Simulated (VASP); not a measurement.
# Dy3Be2Se (P4/mmm) in VASP: notebook, part 2 of 2

VASP 6.6.1.

## (4) Relaxation of cell and atoms, PBE

INCAR reads:

```
PREC     = Accurate       # precision mode
ENCUT    = 600            # plane-wave cutoff, eV
EDIFF    = 1E-7           # SCF threshold, eV
ISMEAR   = 0              # smearing method
SIGMA    = 0.1            # smearing width, eV
LREAL    = F              # projectors in reciprocal space
LASPH    = T              # aspherical terms in the spheres
NELM     = 200            # most SCF steps
ALGO     = Normal         # electronic algorithm
ISIF     = 3              # what is computed and relaxed
LWAVE    = F              # write WAVECAR
LCHARG   = F              # write CHGCAR
GGA      = PE             # functional
IBRION   = 2              # ionic algorithm
NSW      = 90             # ionic steps
EDIFFG   = -0.04          # ionic threshold
GGA_COMPAT= F            
NELMIN   = 4            
LMAXMIX  = 6              # l up to which the mixer works
```

KPOINTS reads:

```
regular mesh
0
Gamma
  6 6 2
```

POSCAR reads:

```
Dy3Be2Se
1.0
    3.3535049100      0.0000000000      0.0000000000
    0.0000000000      3.3535049100      0.0000000000
    0.0000000000      0.0000000000     10.0260012400
Dy Be Se
3 2 1
Direct
    0.5000000000      0.5000000000      0.1837450000
    0.5000000000      0.5000000000      0.5000000000
    0.5000000000      0.5000000000      0.8162550000
    0.0000000000      0.0000000000      0.3342649900
    0.0000000000      0.0000000000      0.6657350100
    0.0000000000      0.0000000000      0.0000000000
```

Potentials or basis: VASP PAW PBE potentials, release 64 (Dy_3, Be, Se), 4f in core.

The run is started by

```console
$ cat potpaw_PBE.64/Dy_3/POTCAR potpaw_PBE.64/Be/POTCAR potpaw_PBE.64/Se/POTCAR > POTCAR
$ mpirun -np 1 vasp_std > vasp.out
```

OUTCAR:

```text
PREC = Accurate
   ENCUT = 600
   EDIFF = 1E-7
   ISMEAR = 0
   LREAL = F
   LASPH = T
   NELM = 200
   ISIF = 3
   GGA = PE
   IBRION = 2
   NSW = 90
   EDIFFG = -0.04
   NELMIN = 4

 ion  position               nearest neighbor table
   1  0.500  0.500  0.184-   4 2.81   4 2.81   4 2.81   4 2.81   6 3.00   6 3.00   6 3.00   6 3.00
                             2 3.17   3 3.68
   2  0.500  0.500  0.500-   4 2.90   5 2.90   4 2.90   5 2.90   4 2.90   5 2.90   4 2.90   5 2.90
                             1 3.17   3 3.17
   3  0.500  0.500  0.816-   5 2.81   5 2.81   5 2.81   5 2.81   6 3.00   6 3.00   6 3.00   6 3.00
                             2 3.17   1 3.68
   4  0.000  0.000  0.334-   1 2.81   1 2.81   1 2.81   1 2.81   2 2.90   2 2.90   2 2.90   2 2.90

   5  0.000  0.000  0.666-   3 2.81   3 2.81   3 2.81   3 2.81   2 2.90   2 2.90   2 2.90   2 2.90

   6  0.000  0.000  0.000-   1 3.00   3 3.00   1 3.00   3 3.00   1 3.00   3 3.00   1 3.00   3 3.00

  LATTYP: Found a simple tetragonal cell.
 ALAT       =     3.3535049100
 C/A-ratio  =     2.9897082333

  Lattice vectors:

 A1 = (   3.3535049100,   0.0000000000,   0.0000000000)
 A2 = (   0.0000000000,   3.3535049100,   0.0000000000)
 A3 = (   0.0000000000,   0.0000000000,  10.0260012400)

Analysis of symmetry for initial positions (statically):
[... 181 lines left out ...]

  FORCE on cell =-STRESS in cart. coord.  units (eV):
  Direction    XX          YY          ZZ          XY          YZ          ZX
  --------------------------------------------------------------------------------------
  -------------------------------------------------------------------------------------
  Total        6.3264445      6.3264445      5.4701539      0.0000000     -0.0000000      0.0000000
  in kB       89.8968831     89.8968831     77.7292506      0.0000000     -0.0000000      0.0000000
  external PRESSURE =      85.8410056 kB  Pullay stress =       0.0000000 kB
[... 101 lines left out ...]
  FREE ENERGIE OF THE ION-ELECTRON SYSTEM (eV)
  ---------------------------------------------------
  free  energy   TOTEN  =       -27.0018247513 eV

  energy  without entropy=      -26.9909792318  energy(sigma->0) =      -26.99640199

[... ionic steps 4 to 7 ...]

--------------------------------------- Ionic step        8  -------------------------------------------

 number of electron      36.9999999 magnetization

------------------------ aborting loop because EDIFF is reached ----------------------------------------
[... 75 lines left out ...]
--------------------------------------- Ionic step       10  -------------------------------------------

 number of electron      37.0000002 magnetization

 Free energy of the ion-electron system (eV)
  ---------------------------------------------------
  ext. energy  EPLUGINS =         0.00000000
  ---------------------------------------------------
  free energy    TOTEN  =       -27.08089935 eV

  energy without entropy =      -27.06549320  energy(sigma->0) =      -27.07319627

 E-fermi :   4.3985     XC(G=0): -10.3148

 val. band max:        4.3748208198   @ k =   0.3333   0.0000   0.0000
 cond. band min:       4.4195007642   @ k =   0.1667   0.0000   0.5000
 fundamental gap:      0.0446799444
 Fermi energy:         4.3985082329

 k-point     1 :       0.0000    0.0000    0.0000
  band No.  band energies     occupation
      1     -19.3064      2.00000
      2     -19.1970      2.00000
      3     -18.8938      2.00000
      4     -18.8938      2.00000
      5     -18.8741      2.00000
      6     -18.8741      2.00000
[... 522 lines left out ...]
  FREE ENERGIE OF THE ION-ELECTRON SYSTEM (eV)
  ---------------------------------------------------
  free  energy   TOTEN  =       -27.0808993451 eV

  energy  without entropy=      -27.0654932031  energy(sigma->0) =      -27.07319627

 reached required accuracy - stopping structural energy minimisation
```

Wall time 4 min (1 thread of AMD EPYC 9R45 (Zen 5), shared host); peak memory 0.25 GiB.

What came out:

| Property | Result |
| --- | --- |
| Free energy | -27.0809 eV |
| Relaxed volume | 20.68 Å³/atom |
| Relaxed cell | a = 3.492 Å, b = 3.492 Å, c = 10.176 Å, α = 90.00°, β = 90.00°, γ = 90.00° |
| Space group after relaxing (to 0.1 Å) | P4/mmm (No. 123) |
| Energy gained by relaxing | 79.9 meV/atom |
| Ionic steps | 10 |
| Pressure after relaxing | 0.1 GPa |
| Largest force after relaxing | 0.017 eV/Å |
| Band gap on the k mesh | zero (an odd number of electrons rules out a gap without spin polarisation) |

Forces on the atoms (eV/Å):
```
Dy   0.000  0.000  0.017
Dy   0.000  0.000  0.000
Dy   0.000  0.000 -0.017
Be   0.000  0.000  0.006
Be   0.000  0.000 -0.006
Se   0.000  0.000  0.000
```

Stress tensor (GPa, compression positive):
```
0.00 0.00 0.00
0.00 0.00 0.00
0.00 0.00 0.23
```

The path:
| step | energy change (eV) | largest force (eV/Å) | pressure (GPa) | volume (Å³) |
| --- | --- | --- | --- | --- |
| 1 | 0.0000 | 1.0567 | 8.58 | 112.75 |
| 2 | -0.3737 | 0.3923 | -2.70 | 129.99 |
| 3 | -0.4002 | 0.4789 | -0.77 | 126.08 |
| 4 | -0.4372 | 0.3504 | -0.35 | 125.16 |
| 5 | -0.4548 | 0.1881 | 0.31 | 123.94 |
| 6 | -0.4633 | 0.1567 | -0.09 | 124.58 |
| 7 | -0.4693 | 0.1215 | -0.76 | 125.69 |
| 8 | -0.4746 | 0.0914 | -0.45 | 125.10 |
| 9 | -0.4787 | 0.0281 | 0.16 | 123.92 |
| 10 | -0.4793 | 0.0174 | 0.08 | 124.08 |

Final structure:
```
CELL_PARAMETERS angstrom
3.49177 0.00000 0.00000
0.00000 3.49177 0.00000
0.00000 0.00000 10.17641
ATOMIC_POSITIONS crystal
Dy 0.50000 0.50000 0.17785
Dy 0.50000 0.50000 0.50000
Dy 0.50000 0.50000 0.82215
Be 0.00000 0.00000 0.35185
Be 0.00000 0.00000 0.64815
Se 0.00000 0.00000 0.00000
```

Caveat: spin-orbit coupling is left out, which moves the levels of the heavy elements; the 4f electrons are frozen in the core, so they carry no moment and show no levels; the run has no spin polarisation. With open d or f shells a metallic result of PBE can be an artefact of self-interaction; +U or a hybrid may open a gap.

## (5) Single point, PBE

This run uses another cell than the first one, of 20.58 Å³/atom.

INCAR reads:

```
  PREC = Accurate
  ENCUT = 600
  EDIFF = 1E-6
  ISMEAR = 0
  SIGMA = 0.1
  LREAL = False
  LASPH = True
  NELM = 200
  ALGO = Normal
  ISIF = 2
  LWAVE = False
  LCHARG = True
  GGA = PE
  LELF = True
  LVHAR = True
  NBANDS = 28
  GGA_COMPAT = False
  LMAXMIX = 6
```

KPOINTS reads:

```
Automatic mesh
0
Gamma
  12 12 4
```

POSCAR reads:

```
Dy3Be2Se
1.0
    3.4925494811      0.0000000000      0.0000000000
    0.0000000000      3.4925494811      0.0000000000
    0.0000000000      0.0000000000     10.1251608144
Dy Be Se
3 2 1
Direct
    0.5000000000      0.5000000000      0.1769781846
    0.5000000000      0.5000000000      0.5000000000
    0.5000000000      0.5000000000      0.8230218154
    0.0000000000      0.0000000000      0.3540014978
    0.0000000000      0.0000000000      0.6459985022
    0.0000000000      0.0000000000      0.0000000000
```

Potentials or basis: VASP PAW PBE potentials, release 64 (Dy_3, Be, Se), 4f in core.

The run is started by

```console
$ cat potpaw_PBE.64/Dy_3/POTCAR potpaw_PBE.64/Be/POTCAR potpaw_PBE.64/Se/POTCAR > POTCAR
$ mpirun -np 1 vasp_std > vasp.out
```

OUTCAR:

```text
PREC = Accurate
   ENCUT = 600
   EDIFF = 1E-6
   ISMEAR = 0
   LREAL = False
   LASPH = True
   NELM = 200
   ISIF = 2
   GGA = PE

 ion  position               nearest neighbor table
   1  0.500  0.500  0.177-   6 3.05   6 3.05   6 3.05   6 3.05   4 3.05   4 3.05   4 3.05   4 3.05
                             2 3.27   3 3.58
   2  0.500  0.500  0.500-   4 2.88   5 2.88   4 2.88   5 2.88   4 2.88   5 2.88   4 2.88   5 2.88
                             1 3.27   3 3.27
   3  0.500  0.500  0.823-   6 3.05   6 3.05   6 3.05   6 3.05   5 3.05   5 3.05   5 3.05   5 3.05
                             2 3.27   1 3.58
   4  0.000  0.000  0.354-   2 2.88   2 2.88   2 2.88   2 2.88   1 3.05   1 3.05   1 3.05   1 3.05
[... 957 lines left out ...]
  Total        0.3042926      0.3042926      0.2657606      0.0000000      0.0000000      0.0000000
  in kB        3.9474347      3.9474347      3.4475787      0.0000000      0.0000000      0.0000000
  external PRESSURE =       3.7808161 kB  Pullay stress =       0.0000000 kB

 VOLUME and BASIS-vectors are now :
 -----------------------------------------------------------------------------
  energy-cutoff  :      600.00
  volume of cell :      123.51
      direct lattice vectors                 reciprocal lattice vectors
     3.492549481  0.000000000  0.000000000     0.286323789  0.000000000  0.000000000
     0.000000000  3.492549481  0.000000000     0.000000000  0.286323789  0.000000000
     0.000000000  0.000000000 10.125160814     0.000000000  0.000000000  0.098763863

 POSITION                                       TOTAL-FORCE (eV/Angst)
 -----------------------------------------------------------------------------------
      1.74627      1.74627      1.79193         0.000000     -0.000000      0.027743
      1.74627      1.74627      5.06258         0.000000      0.000000      0.000000
      1.74627      1.74627      8.33323         0.000000      0.000000     -0.027743
      0.00000      0.00000      3.58432        -0.000000      0.000000     -0.001759
      0.00000      0.00000      6.54084         0.000000     -0.000000      0.001759
      0.00000      0.00000      0.00000         0.000000      0.000000      0.000000
 -----------------------------------------------------------------------------------
    total drift:                                0.000000      0.000000     -0.000000

  FREE ENERGIE OF THE ION-ELECTRON SYSTEM (eV)
  ---------------------------------------------------
  free  energy   TOTEN  =       -27.0935895347 eV

  energy  without entropy=      -27.0777124450  energy(sigma->0) =      -27.08565099
```

stdout:

```text
POSCAR found type information on POSCAR DyBeSe
 POSCAR found :  3 types and       6 ions
 scaLAPACK will be used
 LDA part: xc-table for (Slater+PW92), standard interpolation
 POSCAR, INCAR and KPOINTS ok, starting setup
 FFT: planning ... GRIDC
 FFT: planning ... GRID_SOFT
 FFT: planning ... GRID
 WAVECAR not read
 entering main loop
```

Wall time 2.9 min (1 thread of AMD EPYC 9R45 (Zen 5), shared host); peak memory 0.45 GiB.

What came out:

- Free energy: -27.0936 eV
- Pressure: 0.4 GPa
- Largest force: 0.028 eV/Å
- Band gap on the k mesh: zero (an odd number of electrons rules out a gap without spin polarisation)

Forces in eV/Å, atoms in the order of the input:
```
Dy   0.000  0.000  0.028
Dy   0.000  0.000  0.000
Dy   0.000  0.000 -0.028
Be   0.000  0.000 -0.002
Be   0.000  0.000  0.002
Se   0.000  0.000  0.000
```

Levels at points of the mesh, in eV from the Fermi level:
```tsv
k point	band 16	band 17	band 18	band 19	band 20	band 21	band 22	band 23
(0.00, 0.00, 0.00)	-2.42	-0.79	-0.73	-0.08	0.39	1.51	1.51	1.95
(0.50, 0.00, 0.00)	-2.11	-1.83	-0.08	0.12	0.87	0.91	1.41	1.73
(0.50, 0.50, 0.00)	-1.87	-1.07	-0.78	-0.65	-0.65	0.42	2.42	2.42
(0.00, 0.00, 0.50)	-1.21	-0.73	-0.71	-0.31	0.56	1.45	1.64	1.64
(0.50, 0.00, 0.50)	-2.10	-0.82	-0.51	0.15	0.54	0.90	1.16	1.32
(0.50, 0.50, 0.50)	-1.72	-1.56	-0.86	-0.86	-0.18	0.69	1.23	2.66
```

Caveat: spin-orbit coupling is left out, which moves the levels of the heavy elements; the 4f electrons are frozen in the core, so they carry no moment and show no levels; the run has no spin polarisation.

## (6) Overview

| task | cell | k mesh | gap on the mesh (eV) | pressure (GPa) | largest force (eV/Å) |
| --- | --- | --- | --- | --- | --- |
| single point | a = 3.354, b = 3.354, c = 10.026 Å, 6 atoms, atomic positions A | 6 × 6 × 2 | none | 8.6 | 1.06 |
| single point | a = 3.480, b = 3.480, c = 10.174 Å, 6 atoms, atomic positions B | 6 × 6 × 2 | none | 0.6 | - |
| relaxation of cell and atoms | relaxed from a = 3.354, b = 3.354, c = 10.026 Å, 6 atoms, atomic positions A | 6 × 6 × 2 | none | 0.1 | 0.02 |
| single point | a = 3.493, b = 3.493, c = 10.125 Å, 6 atoms, atomic positions C | 12 × 12 × 4 | none | 0.4 | 0.03 |

Alike in all rows: level PBE; potentials or basis VASP PAW PBE potentials, release 64 (Dy_3, Be, Se), 4f in core; no spin polarisation; cutoff (eV) 600; smearing gaussian 0.1 eV.

Caveats: spin-orbit coupling is left out, which moves the levels of the heavy elements; the 4f electrons are frozen in the core, so they carry no moment and show no levels; the run has no spin polarisation; the cell stands under pressure (at least some runs); forces of over 1 eV/Å act on the atoms, so gaps and moduli don't describe the material at rest (at least some runs).

Absolute energies hang on the potentials; compare differences alone.
